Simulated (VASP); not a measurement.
**W5C: single point with PBE**

Crystal: W5C.

```
W C
1.0
     0.00000    3.67628    3.67628
     3.67628    0.00000    3.67628
     3.67628    3.67628    0.00000
W C
5 1
Direct
  0.75000 0.75000 0.75000
  0.12524 0.12524 0.12524
  0.12524 0.12524 0.62429
  0.12524 0.62429 0.12524
  0.62429 0.12524 0.12524
  0.50000 0.50000 0.50000
```

The cell was generated, and may not be a known phase.

```json
{"Program": "VASP 6.6.1", "Task": "single point", "Functional": "PBE", "Potentials or basis": "VASP PAW PBE potentials, release 64 (W_sv, C)", "Cutoff": "600 eV", "k mesh": "4 × 4 × 4", "Occupations": "gaussian, width 0.2 eV", "Spin": "no spin polarisation"}
```

* Pressure: 0.6 GPa
* Band gap on the k mesh: zero (bands 37 and 38 overlap by 1.60 eV)

Levels at points of the mesh, in eV from the Fermi level:
```tsv
k point	band 35	band 36	band 37	band 38	band 39	band 40
(0.00, 0.00, 0.00)	-0.85	-0.85	1.41	1.41	1.41	2.57
(0.50, 0.00, 0.00)	-1.13	-1.00	-1.00	0.55	1.19	1.19
(0.50, 0.50, 0.00)	-1.18	-0.56	-0.56	-0.19	-0.06	0.52
```

Run time: 100 s on 1 thread of Intel Xeon 8481C (shared host), peak memory 0.26 GiB.

Caveat: the k points lie up to 0.37 Å⁻¹ apart, too coarse for converged energies and pressures of a metal; spin-orbit coupling is left out, which moves the levels of the heavy elements.
